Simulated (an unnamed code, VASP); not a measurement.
This is a calculation of CdS for the unnamed code.

Contents of input.yaml:

```yaml
crystal:
  lattice:
    - [4.1221468118, 0.0, 0.0]
    - [-2.0610734059, 3.5698838571, 0.0]
    - [0.0, 0.0, 6.6917838725]
  atoms:
    - { symbol: Cd, position: [0.6666666667, 0.3333333333, 0.5] }
    - { symbol: Cd, position: [0.3333333333, 0.6666666667, 0.0] }
    - { symbol: S, position: [0.6666666667, 0.3333333333, 0.875] }
    - { symbol: S, position: [0.3333333333, 0.6666666667, 0.375] }
hamiltonian:
  xc: rpbe
  pseudopotentials: { kind: paw }
  dispersion: d3bj
kpoints:
  mp_grid: { grid: [7, 7, 4] }
scf:
  occupations: { method: fermi_dirac, width: 0.05 }
output:
  forces: true
  stress: true
  eigenvalues: true
```

Potentials or basis: unnamed-code PAW.

The run is started by

```bash
$ dft run input.yaml --threads 2 --pin off --max-ram 5120MiB --backend cpu --events-out ev --progress --plain --runs-dir out
```

**Question.** Set up the same calculation for VASP 6.6.1. Potentials there: VASP PAW PBE potentials, release 64 (Cd, S).

**Answer.** As run (the cutoff follows the program's own potentials):

The input INCAR:

```
SYSTEM = CdS
  PREC = Accurate
  ENCUT = 520
  EDIFF = 1E-7
  ISMEAR = -1
  SIGMA = 0.05
  LREAL = .FALSE.
  LASPH = .TRUE.
  NELM = 60
  ALGO = Normal
  ISIF = 2
  LWAVE = .FALSE.
  LCHARG = .TRUE.
  GGA = RP
  IVDW = 12
  LELF = .TRUE.
  LVHAR = .TRUE.
  NBANDS = 26
```

Contents of KPOINTS:

```
Automatic mesh
0
G
  7 7 4
  0 0 0
```

The input POSCAR:

```
CdS
1.0
    4.1221468118      0.0000000000      0.0000000000
   -2.0610734059      3.5698838571      0.0000000000
    0.0000000000      0.0000000000      6.6917838725
Cd S
2 2
Direct
    0.6666666667      0.3333333333      0.5000000000
    0.3333333333      0.6666666667      0.0000000000
    0.6666666667      0.3333333333      0.8750000000
    0.3333333333      0.6666666667      0.3750000000
```

Potentials or basis: VASP PAW PBE potentials, release 64 (Cd, S).

Command:

```sh
$ cat potpaw_PBE.64/Cd/POTCAR potpaw_PBE.64/S/POTCAR > POTCAR
$ mpirun -np 1 vasp_std > vasp.out
```

Both were run:

|  | VASP | unnamed code | unnamed code less VASP |
| --- | --- | --- | --- |
| gap on the k mesh at the Fermi level (eV) | 1.43 | 1.43 | -0.003 |
| least direct gap on the mesh (eV) | 1.43 | 1.43 | -0.003 |
| pressure (GPa) | -3.0 | -3.3 | -0.36 |
| traceless stress, the component that is largest in VASP (GPa) | 0.31 | 0.30 | -0.014 |
| rms of the force components (eV/Å) | 0.055 | 0.054 | -0.0007 |

VASP's potentials were made for PBE, not for RPBE. Atom by atom the forces differ by 0.001 eV/Å (rms over components). VASP's potentials hold 36 valence electrons a cell and the unnamed code's 52, so a difference there can come from the potentials and not from the codes.

Noted on the unnamed code's run: odd divisions of the mesh miss points on the zone boundary, where band edges often lie, so the gap on the mesh can be too wide.

Cost of the runs:

- unnamed code: 3.4 s of wall time on 2 threads of an Arm Neoverse V1, started by `dft run input.yaml --threads 2 --pin off --max-ram 5120MiB --backend cpu --events-out ev --progress --plain --runs-dir out`.

Each time is that of a single run on a shared host, so it is rough. A time includes anything else that the run computed. The unnamed code was a development build.
